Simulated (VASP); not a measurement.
# SiC (P6_3mc) in VASP: settings compared

SiC is run at these levels: PBE+D3(BJ), revPBE+D4; tasks: single point.

Program: VASP 6.6.1. These are calculated values, not measurements. Logs are shortened: lines on timing, memory, paths and dates and some standing lists are left out, and cuts for length are marked.

## Step 1: The cell of the first run

It takes space group P6_3mc (No. 186, hexagonal). Conventional cell: a = 3.029 Å, b = 3.029 Å, c = 4.969 Å, α = 90.00°, β = 90.00°, γ = 120.00°. Si (site symmetry 3m) has 4 C at 1.85 to 1.87 Å within 2.5 Å. Within 2.5 Å of C (site symmetry 3m) lie 4 Si at 1.85 to 1.87 Å.

## Step 2: Single point, PBE+D3(BJ) (9.87 Å³/atom)

The input, INCAR:

```
SYSTEM = SiC
PREC = Accurate
ENCUT = 600
EDIFF = 1E-6
ISMEAR = 0
SIGMA = 0.05
LREAL = .False.
LASPH = .True.
NELM = 120
ALGO = Normal
ISIF = 2
LWAVE = .False.
LCHARG = .False.
GGA = PE
IVDW = 12
NBANDS = 16
GGA_COMPAT = .False.
```

The input, KPOINTS:

```
Automatic mesh
0
Gamma
  8 8 6
  0 0 0
```

The input, POSCAR:

```
SiC
1.0
    3.0290951674      0.0000000000      0.0000000000
   -1.5145475837      2.6232733654      0.0000000000
    0.0000000000      0.0000000000      4.9685160089
Si C
2 2
Direct
    0.3333333333      0.6666666667      0.0045678245
    0.6666666667      0.3333333333      0.5045678245
    0.3333333333      0.6666666667      0.3804321755
    0.6666666667      0.3333333333      0.8804321755
```

Potentials or basis: VASP PAW PBE potentials, release 64 (Si, C).

Started as:

```sh
$ cat potpaw_PBE.64/Si/POTCAR potpaw_PBE.64/C/POTCAR > POTCAR
$ mpirun -np 1 vasp_std > vasp.out
```

OUTCAR:

```text
SYSTEM = SiC
   PREC = Accurate
   ENCUT = 600
   EDIFF = 1E-6
   ISMEAR = 0
   LREAL = .False.
   LASPH = .True.
   NELM = 120
   ISIF = 2
   GGA = PE
   IVDW = 12
 IVDW          = 12

 ion  position               nearest neighbor table
   1  0.333  0.667  0.005-   4 1.85   4 1.85   4 1.85   3 1.87   2 3.04   2 3.04   2 3.04   2 3.04
                             2 3.04   2 3.04
   2  0.667  0.333  0.505-   3 1.85   3 1.85   3 1.85   4 1.87   1 3.04   1 3.04   1 3.04   1 3.04
                             1 3.04   1 3.04
   3  0.333  0.667  0.380-   2 1.85   2 1.85   2 1.85   1 1.87
   4  0.667  0.333  0.880-   1 1.85   1 1.85   1 1.85   2 1.87

  LATTYP: Found a hexagonal cell.
 ALAT       =     3.0290951674
 C/A-ratio  =     1.6402640836

  Lattice vectors:

 A1 = (   3.0290951674,   0.0000000000,   0.0000000000)
 A2 = (  -1.5145475837,   2.6232733654,   0.0000000000)
 A3 = (   0.0000000000,   0.0000000000,   4.9685160089)

Analysis of symmetry for initial positions (statically):
=====================================================================
 Subroutine PRICEL returns:
 Original cell was already a primitive cell.

 Routine SETGRP: Setting up the symmetry group for a
 hexagonal supercell.

 Subroutine GETGRP returns: Found 12 space group operations
 (whereof  6 operations were pure point group operations)
 out of a pool of 24 trial point group operations.

The static configuration has the point symmetry C_3v.
 The point group associated with its full space group is C_6v.

Analysis of symmetry for dynamics (positions and initial velocities):
=====================================================================
 Subroutine PRICEL returns:
 Original cell was already a primitive cell.

 Routine SETGRP: Setting up the symmetry group for a
 hexagonal supercell.

 Subroutine GETGRP returns: Found 12 space group operations
 (whereof  6 operations were pure point group operations)
 out of a pool of 24 trial point group operations.

The dynamic configuration has the point symmetry C_3v.
 The point group associated with its full space group is C_6v.

 Subroutine INISYM returns: Found 12 space group operations
 (whereof  6 operations are pure point group operations),
 and found     1 'primitive' translations

----------------------------------------------------------------------------------------

                                     Primitive cell

  volume of cell :      39.4805

  direct lattice vectors                    reciprocal lattice vectors
     3.029095167  0.000000000  0.000000000     0.330131589  0.190601562  0.000000000
    -1.514547584  2.623273365  0.000000000     0.000000000  0.381203123  0.000000000
     0.000000000  0.000000000  4.968516009     0.000000000  0.000000000  0.201267340

[... 94 lines left out ...]
   ISYM   =      2    0-nonsym 1-usesym 2-fastsym
   POTIM  = 0.5000    time-step for ionic-motion
   TEBEG  =    0.0;   TEEND  =   0.0 temperature during run
   PSTRESS=    0.0 pullay stress
   NELECT =      16.0000    total number of electrons
   NUPDOWN=      -1.0000    fix difference up-down
   EMIN   =  10.00;   EMAX   =-10.00  energy-range for DOS
   EFERMI =   0.00;   METHOD = LEGACY
   ISMEAR =     0;   SIGMA  =   0.05  broadening in eV -4-tet -1-fermi 0-gaus
   EFERMI_NEDOS =   21; number of points for ismear=-14 and -15
   IALGO  =     38    algorithm
   IMIX   =      4    mixing-type and parameters
     AMIX     =   0.40;   BMIX     =  1.00
     AMIX_MAG =   1.60;   BMIX_MAG =  1.00
  volume/ion in A,a.u.               =       9.87        66.61
  Fermi-wavevector in a.u.,A,eV,Ry     =   1.211492  2.289387 19.969436  1.467712
  Thomas-Fermi vector in A             =   2.347006
   LORBIT       =      0    0 simple, 1 ext, 2 COOP (PROOUT), +10 PAW based schemes
   GGA     = PE    functional components
   LHFCALC =     F    Hartree Fock is set to
   AEXX    =    0.0000 exact exchange contribution
   IVDW    =    12    specifies the selected vdW correction
   LEPSILON=     F    determine dielectric tensor
   LRPA    =     F    only Hartree local field effects (RPA)
 non-spin polarized calculation
 Gauss-broadening in eV      SIGMA  =   0.05
  energy-cutoff  :      600.00
  volume of cell :       39.48
 maximum number of plane-waves:      1334
   NGX = 13   NGY = 13   NGZ = 19

 number of electron      15.9999998 magnetization

 Free energy of the ion-electron system (eV)
  ---------------------------------------------------
  ext. energy  EPLUGINS =         0.00000000
  ---------------------------------------------------
  free energy    TOTEN  =       -30.00007551 eV

  energy without entropy =      -30.00007551  energy(sigma->0) =      -30.00007551

 E-fermi :   8.9951     XC(G=0): -11.5545

 val. band max:        8.7959922281   @ k =   0.0000   0.0000   0.0000
 cond. band min:      11.2571226622   @ k =   0.3750   0.2500   0.0000
 fundamental gap:      2.4611304341
 Fermi energy:         8.9951360019

 k-point     1 :       0.0000    0.0000    0.0000
  band No.  band energies     occupation
      1      -7.1492      2.00000
      2      -3.4014      2.00000
      3      -0.1709      2.00000
      4       7.4555      2.00000
      5       7.4555      2.00000
      6       8.6873      2.00000
[... 433 lines left out ...]
      3       1.0552      2.00000
      4       2.3484      2.00000
      5       4.6572      2.00000
      6       6.0129      2.00000
[... 8 lines left out ...]
     15      20.9374      0.00000
     16      21.2763      0.00000

 [... further k-points ...]

------------------------ aborting loop because EDIFF is reached ----------------------------------------

 Edisp (eV)   -1.26083

 E8    (eV) :    -0.4731

  FORCE on cell =-STRESS in cart. coord.  units (eV):
  Direction    XX          YY          ZZ          XY          YZ          ZX
  --------------------------------------------------------------------------------------
  -------------------------------------------------------------------------------------
  Total       2.36571     2.36571     2.35777     0.00000     0.00000     0.00000
  in kB      96.00398    96.00398    95.68173     0.00000     0.00000     0.00000
  external pressure =       95.90 kB  Pullay stress =        0.00 kB

 VOLUME and BASIS-vectors are now :
 -----------------------------------------------------------------------------
  energy-cutoff  :      600.00
  volume of cell :       39.48
      direct lattice vectors                 reciprocal lattice vectors
     3.029095167  0.000000000  0.000000000     0.330131589  0.190601562  0.000000000
    -1.514547584  2.623273365  0.000000000     0.000000000  0.381203123  0.000000000
     0.000000000  0.000000000  4.968516009     0.000000000  0.000000000  0.201267340

 POSITION                                       TOTAL-FORCE (eV/Angst)
 -----------------------------------------------------------------------------------
     -0.00000      1.74885      0.02270        -0.000000     -0.000000      0.006253
      1.51455      0.87442      2.50695         0.000000     -0.000000      0.006253
     -0.00000      1.74885      1.89018        -0.000000      0.000000     -0.006253
      1.51455      0.87442      4.37444         0.000000     -0.000000     -0.006253
 -----------------------------------------------------------------------------------
    total drift:                               -0.000000      0.000000     -0.000245

  FREE ENERGIE OF THE ION-ELECTRON SYSTEM (eV)
  ---------------------------------------------------
  free  energy   TOTEN  =       -31.2609042519 eV

  energy  without entropy=      -31.2609042519  energy(sigma->0) =      -31.26090425
```

OSZICAR:

```text
N       E                     dE             d eps       ncg     rms          rms(c)
DAV:   1     0.296176132274E+02    0.29618E+02   -0.79336E+03  1280   0.101E+03
DAV:   2    -0.313341181210E+02   -0.60952E+02   -0.55570E+02  1848   0.168E+02
DAV:   3    -0.339784925312E+02   -0.26444E+01   -0.26336E+01  1744   0.320E+01
DAV:   4    -0.339968050780E+02   -0.18313E-01   -0.18311E-01  1464   0.328E+00
DAV:   5    -0.339969693294E+02   -0.16425E-03   -0.16425E-03  1720   0.294E-01    0.132E+01
DAV:   6    -0.301210779731E+02    0.38759E+01   -0.67670E+00  1616   0.161E+01    0.603E+00
DAV:   7    -0.300192211926E+02    0.10186E+00   -0.12455E+00  1816   0.656E+00    0.257E+00
DAV:   8    -0.300014851732E+02    0.17736E-01   -0.52536E-02  1464   0.145E+00    0.660E-01
DAV:   9    -0.299997646074E+02    0.17206E-02   -0.78854E-03  1664   0.609E-01    0.119E-01
DAV:  10    -0.300000503186E+02   -0.28571E-03   -0.95397E-04  1544   0.181E-01    0.565E-02
DAV:  11    -0.300000740202E+02   -0.23702E-04   -0.81521E-05  1536   0.657E-02    0.136E-02
DAV:  12    -0.300000750661E+02   -0.10460E-05   -0.57547E-06  1600   0.151E-02    0.377E-03
DAV:  13    -0.300000755134E+02   -0.44725E-06   -0.41754E-07  1024   0.439E-03
   1 F= -.31260904E+02 E0= -.31260904E+02  d E =-.189556E-10
```

Run time: 18 s. Hardware: 1 thread of Intel Xeon Platinum 8259CL at 2.50GHz (Skylake/Cascade Lake), shared host; peak memory 0.18 GiB.

Results:

```yaml
Free_energy: -31.2609 eV
Pressure: 9.6 GPa
Largest_force: 0.006 eV/Å
Band_gap_on_the_k_mesh: 2.46 eV (least direct gap 4.06 eV)
Dispersion_energy_per_atom: -0.315 eV
```

Forces on the atoms (eV/Å):
```
Si   0.000  0.000  0.006
Si   0.000  0.000  0.006
C    0.000  0.000 -0.006
C    0.000  0.000 -0.006
```

Levels at points of the mesh, in eV from the valence-band top:
```
           k point  band 6  band 7  band 8  band 9  band 10  band 11
(0.00, 0.00, 0.00)   -0.11    0.00    0.00    5.19     6.71     6.95
(0.50, 0.00, 0.00)   -3.42   -3.42   -1.21    2.85     4.28     7.24
(0.00, 0.00, 0.50)   -0.72   -0.72   -0.72    6.29     6.29     7.60
(0.50, 0.00, 0.50)   -2.51   -2.37   -2.37    3.39     3.39     5.46
```

Caveat: the cell stands under pressure.

## Step 3: Single point, revPBE+D4 (10.13 Å³/atom)

This run uses another cell than the first one, of 10.13 Å³/atom.

The input, INCAR:

```
ALGO = Normal
EDIFF = 1E-6
ENCUT = 600
GGA = RE
GGA_COMPAT = F
ISIF = 2
ISMEAR = 0
IVDW = 13
LASPH = T
LCHARG = F
LREAL = F
LWAVE = F
NBANDS = 16
NELM = 120
PREC = Accurate
SIGMA = 0.05
```

The input, KPOINTS:

```
k-points
0
Gamma
  8 8 6
```

The input, POSCAR:

```
SiC
1.0
    3.0541777898      0.0000000000      0.0000000000
   -1.5270888949      2.6449955537      0.0000000000
    0.0000000000      0.0000000000      5.0145235443
Si C
2 2
Direct
    0.3333333333      0.6666666667      0.0046608686
    0.6666666667      0.3333333333      0.5046608686
    0.3333333333      0.6666666667      0.3803391314
    0.6666666667      0.3333333333      0.8803391314
```

Potentials or basis: VASP PAW PBE potentials, release 64 (Si, C).

Started as:

```sh
$ cat potpaw_PBE.64/Si/POTCAR potpaw_PBE.64/C/POTCAR > POTCAR
$ mpirun -np 1 vasp_std > vasp.out
```

Run time: 18 s. Hardware: 1 thread of Intel Xeon Platinum 8259CL at 2.50GHz (Skylake/Cascade Lake), shared host; peak memory 0.17 GiB.

The run converged. Its results:

- Free energy: -31.4653 eV
- Pressure: 0.9 GPa
- Largest force: 0.003 eV/Å
- Band gap on the k mesh: 2.51 eV (least direct gap 4.04 eV)
- Dispersion energy per atom: -0.658 eV

Forces in eV/Å, atoms in the order of the input:
```
Si   0.000  0.000  0.003
Si   0.000  0.000  0.003
C    0.000  0.000 -0.003
C    0.000  0.000 -0.003
```

Stress tensor (GPa, compression positive):
```
0.95 0.00 0.00
0.00 0.95 0.00
0.00 0.00 0.82
```

Levels at points of the mesh, in eV from the valence-band top:
| k point | band 5 | band 6 | band 7 | band 8 | band 9 | band 10 | band 11 | band 12 |
| --- | --- | --- | --- | --- | --- | --- | --- | --- |
| (0.00, 0.00, 0.00) | -1.32 | -0.12 | 0.00 | 0.00 | 5.01 | 6.44 | 6.83 | 6.83 |
| (0.50, 0.00, 0.00) | -5.50 | -3.36 | -3.34 | -1.20 | 2.84 | 4.25 | 7.07 | 7.22 |
| (0.00, 0.00, 0.50) | -0.71 | -0.71 | -0.71 | -0.71 | 6.11 | 6.11 | 7.49 | 7.49 |
| (0.50, 0.00, 0.50) | -2.47 | -2.47 | -2.35 | -2.35 | 3.34 | 3.34 | 5.37 | 5.37 |

Caveat: the PAW data sets were made with another functional, which shifts forces and pressure a little. A k mesh can miss the band edges.

## Step 4: Single point, revPBE+D4 (9.99 Å³/atom)

This run uses another cell than the first one, of 9.99 Å³/atom.

The input, INCAR:

```
  PREC = Accurate
  ENCUT = 600
  EDIFF = 1E-6
  ISMEAR = 0
  SIGMA = 0.05
  LREAL = F
  LASPH = T
  NELM = 120
  ALGO = Normal
  ISIF = 2
  LWAVE = F
  LCHARG = F
  GGA = RE
  IVDW = 13
  NBANDS = 16
  GGA_COMPAT = F
```

The input, KPOINTS:

```
regular mesh
0
Gamma
  8 8 6
```

The input, POSCAR:

```
SiC
1.0
    3.0407223443      0.0000000000      0.0000000000
   -1.5203611721      2.6333427960      0.0000000000
    0.0000000000      0.0000000000      4.9906335983
Si C
2 2
Direct
    0.3333333333      0.6666666667      0.0046400408
    0.6666666667      0.3333333333      0.5046400408
    0.3333333333      0.6666666667      0.3803599592
    0.6666666667      0.3333333333      0.8803599592
```

Started as:

```sh
$ cat potpaw_PBE.64/Si/POTCAR potpaw_PBE.64/C/POTCAR > POTCAR
$ mpirun -np 1 vasp_std > vasp.out
```

It took 20 s on 1 thread of Intel Xeon Platinum 8259CL at 2.50GHz (Skylake/Cascade Lake), shared host; peak memory 0.16 GiB.

Results (log left out):

- Free energy: -31.4562 eV
- Pressure: 4.1 GPa
- Largest force: 0.006 eV/Å
- Band gap on the k mesh: 2.50 eV (least direct gap 4.06 eV)
- Dispersion energy per atom: -0.666 eV

Forces on the atoms (eV/Å):
```
Si   0.000  0.000  0.006
Si   0.000  0.000  0.006
C    0.000  0.000 -0.006
C    0.000  0.000 -0.006
```

Levels at points of the mesh, in eV from the valence-band top:
```
           k point  band 4  band 5  band 6  band 7  band 8  band 9  band 10  band 11  band 12  band 13
(0.00, 0.00, 0.00)   -1.33   -1.33   -0.12    0.00    0.00    5.12     6.59     6.91     6.91     8.08
(0.50, 0.00, 0.00)   -6.37   -5.55   -3.38   -3.38   -1.20    2.86     4.27     7.18     7.27    10.43
(0.00, 0.00, 0.50)   -4.51   -0.72   -0.72   -0.72   -0.72    6.22     6.22     7.56     7.56     7.56
(0.50, 0.00, 0.50)   -8.41   -2.49   -2.49   -2.36   -2.36    3.37     3.37     5.44     5.44    10.64
```

Caveat: the cell stands under pressure; the PAW data sets were made with another functional, which shifts forces and pressure a little.

## Step 5: The runs side by side

```tsv
level	cell	gap on the mesh (eV)	pressure (GPa)	largest force (eV/Å)
PBE+D3(BJ)	a = 3.029, b = 3.029, c = 4.969 Å, angles 90.0, 90.0, 120.0°, 4 atoms, atomic positions A	2.46	9.6	0.01
revPBE+D4	a = 3.054, b = 3.054, c = 5.015 Å, angles 90.0, 90.0, 120.0°, 4 atoms, atomic positions B	2.51	0.9	-
revPBE+D4	a = 3.041, b = 3.041, c = 4.991 Å, angles 90.0, 90.0, 120.0°, 4 atoms, atomic positions B	2.50	4.1	0.01
```

Alike in all rows: task single point; potentials or basis VASP PAW PBE potentials, release 64 (Si, C); no spin polarisation; k mesh 8 × 8 × 6; cutoff (eV) 600; smearing gaussian 0.05 eV.

Caveats: the cell stands under pressure (at least some runs); the PAW data sets were made with another functional, which shifts forces and pressure a little (at least some runs).

Absolute energies hang on the potentials; compare differences alone.
